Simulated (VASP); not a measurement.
## CdS: dielectric tensor with PBE+D4

The system is CdS.

```
CELL_PARAMETERS angstrom
4.12455 0.00000 0.00000
2.06228 3.57197 0.00000
2.06228 1.19066 3.36768
ATOMIC_POSITIONS crystal
Cd 0.00000 0.00000 0.00000
S 0.25000 0.25000 0.25000
```

```yaml
Program: VASP 6.6.1
Task: dielectric tensor
Functional: PBE
Dispersion: D4
Potentials_or_basis: VASP PAW PBE potentials, release 64 (Cd, S)
Cutoff: 400 eV
k_mesh: 6 × 6 × 6
Occupations: gaussian, width 0.01 eV
Spin: no spin polarisation
Dipole_correction: no
Further_INCAR_settings: ALGO = Normal; EDIFF = 1e-08
```

* Band gap on the k mesh: 1.15 eV
* Electronic dielectric tensor (diagonal): 7.32
* Born charges (mean of the diagonal): Cd +2.27; S -2.27 e
* Dispersion energy per atom: -0.314 eV

Levels at points of the mesh, in eV from the valence-band top:
```
           k point  band 5  band 6  band 7  band 8  band 9  band 10  band 11  band 12  band 13
(0.00, 0.00, 0.00)   -7.25   -7.25    0.00    0.00    0.00     1.15     6.54     6.54     6.54
(0.50, 0.00, 0.00)   -7.21   -6.87   -4.41   -0.75   -0.75     3.01     7.01     7.01     7.48
(0.50, 0.50, 0.00)   -7.16   -6.80   -3.95   -1.88   -1.88     3.55     4.35     9.23    10.78
```

Electronic dielectric tensor:
```
7.32 0.00 0.00
0.00 7.32 0.00
0.00 0.00 7.32
```

Born effective charge tensors (e):
atom 1, Cd
```
2.27 0.00 0.00
0.00 2.27 0.00
0.00 0.00 2.27
```
atom 2, S
```
-2.27  0.00  0.00
 0.00 -2.27  0.00
 0.00  0.00 -2.27
```

Wall time 71 s on 1 thread of Intel Xeon 8481C (shared host), peak memory 0.22 GiB.

A hybrid or GW would open this gap; PBE tends to underestimate it.
